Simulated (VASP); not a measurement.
# AgO (P4/mmm) in VASP: a series of runs

AgO is run at these levels: PBE; tasks: single point.

Everything below comes from runs of VASP 6.6.1. Logs are shortened: lines on timing, memory, paths and dates and some standing lists are left out, and cuts for length are marked.

## 1. The cell of the first run

The typed cell holds 2 atoms: a = 2.698 Å, b = 2.698 Å, c = 2.697 Å, α = 90.00°, β = 90.00°, γ = 90.00°.

## 2. Single point, PBE

Contents of INCAR:

```
  ALGO = Normal
  EDIFF = 1E-6
  ENCUT = 600
  GGA = PE
  GGA_COMPAT = F
  ISIF = 2
  ISMEAR = -1
  LASPH = T
  LCHARG = F
  LREAL = F
  LWAVE = F
  NBANDS = 16
  NELM = 120
  PREC = Accurate
  SIGMA = 0.05
```

Contents of KPOINTS:

```
k-points
0
Gamma
  9 9 7
```

Contents of POSCAR:

```
AgO
1.0
    2.6977119219      0.0000000000      0.0000000000
    0.0000000000      2.6977119219      0.0000000000
    0.0000000000      0.0000000000      2.6965099479
Ag O
1 1
Direct
    0.0000000000      0.0000000000      0.0000000000
    0.5000000000      0.5000000000      0.5000000000
```

Potentials or basis: VASP PAW PBE potentials, release 64 (Ag, O).

On the command line:

```bash
$ cat potpaw_PBE.64/Ag/POTCAR potpaw_PBE.64/O/POTCAR > POTCAR
$ mpirun -np 1 vasp_std > vasp.out
```

OUTCAR:

```text
EDIFF = 1E-6
   ENCUT = 600
   GGA = PE
   ISIF = 2
   ISMEAR = -1
   LASPH = T
   LREAL = F
   NELM = 120
   PREC = Accurate

 ion  position               nearest neighbor table
   1  0.000  0.000  0.000-   2 2.34   2 2.34   2 2.34   2 2.34   2 2.34   2 2.34   2 2.34   2 2.34

   2  0.500  0.500  0.500-   1 2.34   1 2.34   1 2.34   1 2.34   1 2.34   1 2.34   1 2.34   1 2.34

  LATTYP: Found a simple tetragonal cell.
 ALAT       =     2.6977119219
 C/A-ratio  =     0.9995544469

  Lattice vectors:

 A1 = (   2.6977119219,   0.0000000000,   0.0000000000)
 A2 = (   0.0000000000,   2.6977119219,   0.0000000000)
 A3 = (   0.0000000000,   0.0000000000,   2.6965099479)

Analysis of symmetry for initial positions (statically):
=====================================================================
 Subroutine PRICEL returns:
 Original cell was already a primitive cell.

 Routine SETGRP: Setting up the symmetry group for a
 simple tetragonal supercell.

 Subroutine GETGRP returns: Found 16 space group operations
 (whereof 16 operations were pure point group operations)
 out of a pool of 16 trial point group operations.

The static configuration has the point symmetry D_4h.

Analysis of symmetry for dynamics (positions and initial velocities):
=====================================================================
 Subroutine PRICEL returns:
 Original cell was already a primitive cell.

 Routine SETGRP: Setting up the symmetry group for a
 simple tetragonal supercell.

 Subroutine GETGRP returns: Found 16 space group operations
 (whereof 16 operations were pure point group operations)
 out of a pool of 16 trial point group operations.

The dynamic configuration has the point symmetry D_4h.

 Subroutine INISYM returns: Found 16 space group operations
 (whereof 16 operations are pure point group operations),
 and found     1 'primitive' translations

----------------------------------------------------------------------------------------

                                     Primitive cell

  volume of cell :      19.6243

  direct lattice vectors                    reciprocal lattice vectors
     2.697711922  0.000000000  0.000000000     0.370684502  0.000000000  0.000000000
     0.000000000  2.697711922  0.000000000     0.000000000  0.370684502  0.000000000
     0.000000000  0.000000000  2.696509948     0.000000000  0.000000000  0.370849735

  length of vectors
     2.697711922  2.697711922  2.696509948     0.370684502  0.370684502  0.370849735

  position of ions in fractional coordinates (direct lattice)
     0.000000000  0.000000000  0.000000000
     0.500000000  0.500000000  0.500000000

  ion indices of the primitive-cell ions
   primitive index   ion index
                 1           1
                 2           2

----------------------------------------------------------------------------------------

 KPOINTS: k-points

Automatic generation of k-mesh.
 Grid dimensions read from file:
 generate k-points for:    9    9    7

 Generating k-lattice:

  Cartesian coordinates                     Fractional coordinates (reciprocal lattice)
     0.041187167  0.000000000  0.000000000     0.111111111  0.000000000  0.000000000
     0.000000000  0.041187167  0.000000000     0.000000000  0.111111111  0.000000000
     0.000000000  0.000000000  0.052978534     0.000000000  0.000000000  0.142857143

  Length of vectors
     0.041187167  0.041187167  0.052978534

  Shift w.r.t. Gamma in fractional coordinates (k-lattice)
     0.000000000  0.000000000  0.000000000

 Subroutine IBZKPT returns following result:
 ===========================================

 Found     60 irreducible k-points:

 Following reciprocal coordinates:
            Coordinates               Weight
  0.000000  0.000000  0.000000      1.000000
  0.111111  0.000000  0.000000      4.000000
  0.222222  0.000000  0.000000      4.000000
  0.333333  0.000000  0.000000      4.000000
  0.444444  0.000000  0.000000      4.000000
  0.111111  0.111111  0.000000      4.000000
[... 16 lines left out ...]
  0.333333  0.111111  0.142857     16.000000
  0.444444  0.111111  0.142857     16.000000
 [... further k-points ...]
   k-points           NKPTS =     60   k-points in BZ     NKDIM =     60   number of bands    NBANDS=     16
   number of dos      NEDOS =    301   number of ions     NIONS =      2
   total plane-waves  NPLWV =  13824
   dimension x,y,z NGX =    24 NGY =   24 NGZ =   24
   dimension x,y,z NGXF=    48 NGYF=   48 NGZF=   48
   ions per type =               1   1
   NGX,Y,Z   is equivalent  to a cutoff of  14.79, 14.79, 14.80 a.u.
   NGXF,Y,Z  is equivalent  to a cutoff of  29.58, 29.58, 29.59 a.u.
 SYSTEM =  unknown system
   PREC   = accura    normal or accurate (medium, high low for compatibility)
   ISTART =      0    job   : 0-new  1-cont  2-samecut
   ICHARG =      2    charge: 1-file 2-atom 10-const
   ISPIN  =      1    spin polarized calculation?
   LNONCOLLINEAR =      F non collinear calculations
   LSORBIT =      F    spin-orbit coupling
   LASPH  =      T    aspherical Exc in radial PAW
   ENCUT  =  600.0 eV  44.10 Ry    6.64 a.u.   5.39  5.39  5.39*2*pi/ulx,y,z
   NELM   =    120;   NELMIN=  2; NELMDL= -5     # of ELM steps
   EDIFF  = 0.1E-05   stopping-criterion for ELM
   LREAL  =      F    real-space projection
   EDIFFG = 0.1E-04   stopping-criterion for IOM
   NSW    =      0    number of steps for IOM
   IBRION =     -1    ionic relax: 0-MD 1-quasi-New 2-CG
   NFREE  =      0    steps in history (QN), initial steepest desc. (CG)
   ISIF   =      2    stress and relaxation
   ISYM   =      2    0-nonsym 1-usesym 2-fastsym
   POTIM  = 0.5000    time-step for ionic-motion
   TEBEG  =    0.0;   TEEND  =   0.0 temperature during run
   PSTRESS=    0.0 pullay stress
   NELECT =      17.0000    total number of electrons
   NUPDOWN=      -1.0000    fix difference up-down
   EMIN   =  10.00;   EMAX   =-10.00  energy-range for DOS
   EFERMI =   0.00;   METHOD = LEGACY
   ISMEAR =    -1;   SIGMA  =   0.05  broadening in eV -4-tet -1-fermi 0-gaus
   EFERMI_NEDOS =   21; number of points for ismear=-14 and -15
   IALGO  =     38    algorithm
   IMIX   =      4    mixing-type and parameters
     AMIX     =   0.40;   BMIX     =  1.00
     AMIX_MAG =   1.60;   BMIX_MAG =  1.00
  volume/ion in A,a.u.               =       9.81        66.22
  Fermi-wavevector in a.u.,A,eV,Ry     =   1.560607  2.949119 33.136890  2.435493
  Thomas-Fermi vector in A             =   2.663794
   LORBIT       =      0    0 simple, 1 ext, 2 COOP (PROOUT), +10 PAW based schemes
   GGA     = PE    functional components
   LHFCALC =     F    Hartree Fock is set to
   AEXX    =    0.0000 exact exchange contribution
   IVDW    =     0    specifies the selected vdW correction
   LEPSILON=     F    determine dielectric tensor
   LRPA    =     F    only Hartree local field effects (RPA)
 non-spin polarized calculation
  energy-cutoff  :      600.00
  volume of cell :       19.62
 maximum number of plane-waves:       691
 NGX is ok and might be reduce to    24
   NGX = 11   NGY = 11   NGZ = 11

 number of electron      16.9999999 magnetization

 Free energy of the ion-electron system (eV)
  ---------------------------------------------------
  ext. energy  EPLUGINS =         0.00000000
  ---------------------------------------------------
  free energy    TOTEN  =        -6.53657123 eV

  energy without entropy =       -6.51840782  energy(sigma->0) =       -6.52748952

 E-fermi :   9.2364     XC(G=0): -13.5193

 val. band max:        9.2104780128   @ k =   0.3333   0.0000   0.1429
 cond. band min:       9.2442599602   @ k =   0.3333   0.1111   0.0000
 fundamental gap:      0.0337819473
 Fermi energy:         9.2363528023

 k-point     1 :       0.0000    0.0000    0.0000
  band No.  band energies     occupation
      1     -10.1124      2.00000
      2       3.4308      2.00000
      3       3.4316      2.00000
      4       6.6775      2.00000
      5       6.6815      2.00000
      6       6.6815      2.00000
[... 8 lines left out ...]
     15      29.7041      0.00000
     16      36.8724      0.00000

 k-point     2 :       0.1111    0.0000    0.0000
  band No.  band energies     occupation
      1      -9.9957      2.00000
      2       3.4219      2.00000
      3       3.4758      2.00000
      4       5.9313      2.00000
      5       5.9353      2.00000
      6       6.4344      2.00000
[... 8 lines left out ...]
     15      30.4933      0.00000
     16      36.5064      0.00000

 k-point     3 :       0.2222    0.0000    0.0000
  band No.  band energies     occupation
      1      -9.6828      2.00000
      2       2.8962      2.00000
      3       3.5915      2.00000
      4       5.1440      2.00000
      5       5.1487      2.00000
      6       6.1928      2.00000
[... 8 lines left out ...]
     15      32.2738      0.00000
     16      35.9264      0.00000

 k-point     4 :       0.3333    0.0000    0.0000
  band No.  band energies     occupation
      1      -9.2890      2.00000
      2       1.8631      2.00000
      3       3.7271      2.00000
      4       4.5568      2.00000
      5       4.5620      2.00000
      6       6.7770      2.00000
[... 8 lines left out ...]
     15      34.4259      0.00000
     16      35.5487      0.00000

 k-point     5 :       0.4444    0.0000    0.0000
  band No.  band energies     occupation
      1      -9.0035      2.00000
      2       1.1431      2.00000
      3       3.8183      2.00000
      4       4.2440      2.00000
      5       4.2495      2.00000
      6       6.8054      2.00000
[... 8 lines left out ...]
     15      35.3833      0.00000
     16      35.8189      0.00000

 k-point     6 :       0.1111    0.1111    0.0000
  band No.  band energies     occupation
      1      -9.8859      2.00000
      2       3.4611      2.00000
      3       3.5181      2.00000
      4       5.2299      2.00000
      5       5.7046      2.00000
      6       6.5669      2.00000
[... 8 lines left out ...]
     15      31.2938      0.00000
     16      36.2027      0.00000

 k-point     7 :       0.2222    0.1111    0.0000
  band No.  band energies     occupation
      1      -9.5925      2.00000
      2       2.9995      2.00000
      3       3.6386      2.00000
      4       4.8138      2.00000
      5       5.1566      2.00000
      6       6.5488      2.00000
[... 8 lines left out ...]
     15      32.8587      0.00000
     16      36.1275      0.00000

 k-point     8 :       0.3333    0.1111    0.0000
  band No.  band energies     occupation
      1      -9.2260      2.00000
      2       2.0358      2.00000
      3       3.7933      2.00000
      4       4.5141      2.00000
      5       4.6517      2.00000
      6       6.6128      2.00000
[... 8 lines left out ...]
     15      34.7778      0.00000
     16      36.0463      0.00000

 k-point     9 :       0.4444    0.1111    0.0000
  band No.  band energies     occupation
      1      -8.9628      2.00000
      2       1.3713      2.00000
      3       3.9395      2.00000
      4       4.1993      2.00000
      5       4.3676      2.00000
      6       6.6650      2.00000
[... 8 lines left out ...]
     15      35.3488      0.00000
     16      35.6942      0.00000
[... 172 lines left out ...]
 k-point    19 :       0.3333    0.0000    0.1429
  band No.  band energies     occupation
      1      -9.1868      2.00000
      2       2.1370      2.00000
      3       3.8241      2.00000
      4       4.5111      2.00000
      5       4.7026      2.00000
      6       6.5175      2.00000
[... 8 lines left out ...]
     15      34.7197      0.00000
     16      36.0108      0.00000

 k-point    20 :       0.4444    0.0000    0.1429
  band No.  band energies     occupation
      1      -8.9374      2.00000
      2       1.5142      2.00000
      3       3.9908      2.00000
      4       4.2038      2.00000
      5       4.4378      2.00000
      6       6.5807      2.00000
[... 8 lines left out ...]
     15      35.2240      0.00000
     16      35.4970      0.00000

 k-point    21 :       0.1111    0.1111    0.1429
  band No.  band energies     occupation
      1      -9.7170      2.00000
      2       3.5505      2.00000
      3       3.5839      2.00000
      4       4.7059      2.00000
      5       5.5993      2.00000
      6       5.8971      2.00000
[... 8 lines left out ...]
     15      30.8067      0.00000
     16      36.3379      0.00000

 k-point    22 :       0.2222    0.1111    0.1429
  band No.  band energies     occupation
      1      -9.4507      2.00000
      2       3.2200      2.00000
      3       3.6692      2.00000
      4       4.6203      2.00000
      5       5.0322      2.00000
      6       5.9291      2.00000
[... 8 lines left out ...]
     15      31.8794      0.00000
     16      36.4051      0.00000

 k-point    23 :       0.3333    0.1111    0.1429
  band No.  band energies     occupation
      1      -9.1215      2.00000
      2       2.3200      2.00000
      3       3.7447      2.00000
      4       4.4811      2.00000
      5       4.8821      2.00000
      6       6.2248      2.00000
[... 8 lines left out ...]
     15      34.0073      0.00000
     16      36.1203      0.00000

 k-point    24 :       0.4444    0.1111    0.1429
  band No.  band energies     occupation
      1      -8.8877      2.00000
      2       1.7113      2.00000
      3       3.7335      2.00000
      4       4.2569      2.00000
      5       4.8542      2.00000
      6       6.3887      2.00000
[... 8 lines left out ...]
     15      34.5833      0.00000
     16      36.0362      0.00000

 [... further k-points ...]

------------------------ aborting loop because EDIFF is reached ----------------------------------------

  FORCE on cell =-STRESS in cart. coord.  units (eV):
  Direction    XX          YY          ZZ          XY          YZ          ZX
  --------------------------------------------------------------------------------------
  -------------------------------------------------------------------------------------
  Total        5.4230046      5.4230046      5.4209102      0.0000000     -0.0000000      0.0000000
  in kB      442.7487954    442.7487954    442.5777999      0.0000000     -0.0000000      0.0000000
  external PRESSURE =     442.6917969 kB  Pullay stress =       0.0000000 kB

 VOLUME and BASIS-vectors are now :
 -----------------------------------------------------------------------------
  energy-cutoff  :      600.00
  volume of cell :       19.62
      direct lattice vectors                 reciprocal lattice vectors
     2.697711922  0.000000000  0.000000000     0.370684502  0.000000000  0.000000000
     0.000000000  2.697711922  0.000000000     0.000000000  0.370684502  0.000000000
     0.000000000  0.000000000  2.696509948     0.000000000  0.000000000  0.370849735

 POSITION                                       TOTAL-FORCE (eV/Angst)
 -----------------------------------------------------------------------------------
      0.00000      0.00000      0.00000         0.000000      0.000000      0.000000
      1.34886      1.34886      1.34825         0.000000      0.000000      0.000000
 -----------------------------------------------------------------------------------
    total drift:                                0.000000      0.000000     -0.000000

  FREE ENERGIE OF THE ION-ELECTRON SYSTEM (eV)
  ---------------------------------------------------
  free  energy   TOTEN  =        -6.5365712296 eV

  energy  without entropy=       -6.5184078153  energy(sigma->0) =       -6.52748952
```

It took 11 s on 1 thread of Intel Xeon (Emerald Rapids), shared host; peak memory 0.16 GiB.

Results:

- Free energy: -6.5366 eV
- Pressure: 44.3 GPa
- Band gap on the k mesh: zero (an odd number of electrons rules out a gap without spin polarisation)

Levels at points of the mesh, in eV from the Fermi level:
| k point | band 7 | band 8 | band 9 | band 10 | band 11 | band 12 |
| --- | --- | --- | --- | --- | --- | --- |
| (0.00, 0.00, 0.00) | -2.20 | -2.20 | -2.20 | 0.85 | 17.55 | 17.56 |

Caveat: the cell stands under pressure; an odd number of electrons without spin polarisation forces a metal; a magnetic or distorted state may lie lower.

## 3. Single point, PBE

This run uses another cell than the first one, of 12.03 Å³/atom.

Contents of INCAR:

```
SYSTEM = AgO
PREC = Accurate
ENCUT = 600
EDIFF = 1E-6
ISMEAR = -1
SIGMA = 0.05
LREAL = .FALSE.
LASPH = .TRUE.
NELM = 120
ALGO = Normal
ISIF = 2
LWAVE = .FALSE.
LCHARG = .FALSE.
GGA = PE
NBANDS = 16
GGA_COMPAT = .FALSE.
```

Contents of KPOINTS:

```
Automatic mesh
0
G
  9 9 7
  0 0 0
```

Contents of POSCAR:

```
AgO
1.0
    2.8880131737      0.0000000000      0.0000000000
    0.0000000000      2.8880131737      0.0000000000
    0.0000000000      0.0000000000      2.8853168258
Ag O
1 1
Direct
    0.0000000000      0.0000000000      0.0000000000
    0.5000000000      0.5000000000      0.5000000000
```

Potentials or basis: VASP PAW PBE potentials, release 64 (Ag, O).

On the command line:

```bash
$ cat potpaw_PBE.64/Ag/POTCAR potpaw_PBE.64/O/POTCAR > POTCAR
$ mpirun -np 1 vasp_std > vasp.out
```

OUTCAR:

```text
SYSTEM = AgO
   PREC = Accurate
   ENCUT = 600
   EDIFF = 1E-6
   ISMEAR = -1
   LREAL = .FALSE.
   LASPH = .TRUE.
   NELM = 120
   ISIF = 2
   GGA = PE

 ion  position               nearest neighbor table
   1  0.000  0.000  0.000-   2 2.50   2 2.50   2 2.50   2 2.50   2 2.50   2 2.50   2 2.50   2 2.50

   2  0.500  0.500  0.500-   1 2.50   1 2.50   1 2.50   1 2.50   1 2.50   1 2.50   1 2.50   1 2.50

  LATTYP: Found a simple tetragonal cell.
 ALAT       =     2.8880131737
[... 647 lines left out ...]
------------------------ aborting loop because EDIFF is reached ----------------------------------------

  FORCE on cell =-STRESS in cart. coord.  units (eV):
  Direction    XX          YY          ZZ          XY          YZ          ZX
  --------------------------------------------------------------------------------------
  -------------------------------------------------------------------------------------
  Total       -0.0649974     -0.0649974     -0.0692119      0.0000000      0.0000000      0.0000000
  in kB       -4.3272800     -4.3272800     -4.6078602      0.0000000      0.0000000      0.0000000
  external PRESSURE =      -4.4208068 kB  Pullay stress =       0.0000000 kB

 VOLUME and BASIS-vectors are now :
 -----------------------------------------------------------------------------
  energy-cutoff  :      600.00
  volume of cell :       24.07
      direct lattice vectors                 reciprocal lattice vectors
     2.888013174  0.000000000  0.000000000     0.346258808  0.000000000  0.000000000
     0.000000000  2.888013174  0.000000000     0.000000000  0.346258808  0.000000000
     0.000000000  0.000000000  2.885316826     0.000000000  0.000000000  0.346582390

 POSITION                                       TOTAL-FORCE (eV/Angst)
 -----------------------------------------------------------------------------------
      0.00000      0.00000      0.00000         0.000000      0.000000      0.000000
      1.44401      1.44401      1.44266         0.000000      0.000000      0.000000
 -----------------------------------------------------------------------------------
    total drift:                                0.000000      0.000000     -0.000000

  FREE ENERGIE OF THE ION-ELECTRON SYSTEM (eV)
  ---------------------------------------------------
  free  energy   TOTEN  =        -7.0348834823 eV

  energy  without entropy=       -7.0092989892  energy(sigma->0) =       -7.02209124
```

It took 20 s on 1 thread of Intel Xeon (Emerald Rapids), shared host; peak memory 0.15 GiB.

Results:

* Free energy: -7.0349 eV
* Pressure: -0.4 GPa
* Band gap on the k mesh: zero (an odd number of electrons rules out a gap without spin polarisation)

Caveat: an odd number of electrons without spin polarisation forces a metal; a magnetic or distorted state may lie lower.

The gap in the log of VASP goes by the Fermi energy; the results here count the filled bands.